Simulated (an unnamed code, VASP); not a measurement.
BaZr2O5 in VASP and in the unnamed code

```xyz
8
Lattice="3.9820 0.0000 0.0000 0.0000 3.9820 0.0000 0.0000 0.0000 8.9307" Properties=species:S:1:pos:R:3 pbc="T T T"
Ba    0.0000    0.0000    0.0000
Zr    1.9910    1.9910    2.5104
Zr    1.9910    1.9910    6.4203
O     0.0000    1.9910    1.8416
O     1.9910    0.0000    1.8416
O     0.0000    1.9910    7.0891
O     1.9910    0.0000    7.0891
O     1.9910    1.9910    4.4654
```

Alike in both runs: functional PBE; k mesh 3 × 3 × 2; occupations gaussian, width 0.15 eV; no spin polarisation.

The unnamed code relaxed the structure, and its values are those at the end. VASP's run is a single point on that final structure, the one shown.

|  | VASP | unnamed code |
| --- | --- | --- |
| version | VASP 6.6.1 | unnamed code |
| potentials or method | VASP PAW PBE potentials, release 64 (Ba_sv, Zr_sv, O) | scalar-relativistic, plane waves, PAW |
| plane-wave cutoff (eV) | 520 | 420 |
| valence electrons in the cell | 64 | 64 |

```csv
,VASP,unnamed code,unnamed code less VASP
gap on the k mesh at the Fermi level (eV),2.74,2.78,+0.044
least direct gap on the mesh (eV),2.74,2.78,+0.044
pressure (GPa),1.0,0.2,-0.88
rms of the force components (eV/Å),0.033,0.012,-0.0202
```

The k mesh is coarse, so the values compare programs but aren't converged. Spin-orbit coupling is off throughout.

How long it took:

- unnamed code: 26 s of wall time on 1 thread of an Arm Neoverse V2, started by `dft run input.yaml --threads 1 --pin off --max-ram 2560MiB --backend cpu --events-out ev --progress --plain --runs-dir out`.

Each run was timed once on a host shared with other jobs, which can slow it. The unnamed code's time covers its whole relaxation, of 8 steps. The unnamed code was a development build. These times show the scale of the cost.
